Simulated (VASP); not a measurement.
TePb:

```
Te Pb
1.0
     0.00000    3.26786    3.26786
     3.26786    0.00000    3.26786
     3.26786    3.26786    0.00000
Te Pb
1 1
Direct
  0.50000 0.50000 0.50000
  0.00000 0.00000 0.00000
```

Base run:

```yaml
Program: VASP 6.6.1
Functional: r2SCAN
Potentials_or_basis: VASP PAW PBE potentials, release 64 (Te, Pb_d)
Cutoff: 550 eV
k_mesh: 4 × 4 × 4
Occupations: gaussian, width 0.01 eV
Spin: no spin polarisation
```

Its results: band gap on the k mesh 1.09 eV; pressure 0.0 GPa.

Q: After a change of settings the same cell gave: band gap on the k mesh 1.01 eV; pressure 6.5 GPa. Which change was it?
A. k mesh from 4 × 4 × 4 to 2 × 2 × 2
B. functional from r2SCAN to PBE; cutoff from 550 eV to 500 eV; k mesh from 4 × 4 × 4 to 8 × 8 × 8
C. functional from r2SCAN to PBEsol; cutoff from 550 eV to 500 eV; k mesh from 4 × 4 × 4 to 2 × 2 × 2
D. functional from r2SCAN to PBE; cutoff from 550 eV to 500 eV; k mesh from 4 × 4 × 4 to 6 × 6 × 6

A: A.

Caveats: some runs use coarse meshes; the PAW data sets were made with another functional, which shifts forces and pressure a little; spin-orbit coupling is left out, which moves the levels of the heavy elements.

Wall-clock times with 2 atoms in the input: PBEsol single point, 6.1 s; PBE single point (3 runs), 9.7 to 27 s each; r2SCAN single point (2 runs), 23 to 47 s each. They ran on one MPI rank of AMD EPYC 7R13 (Zen 3). Launch command: `mpirun -np 1 vasp_std > vasp.out`. This isn't a like-for-like benchmark. The hosts were shared, so the times are rough.
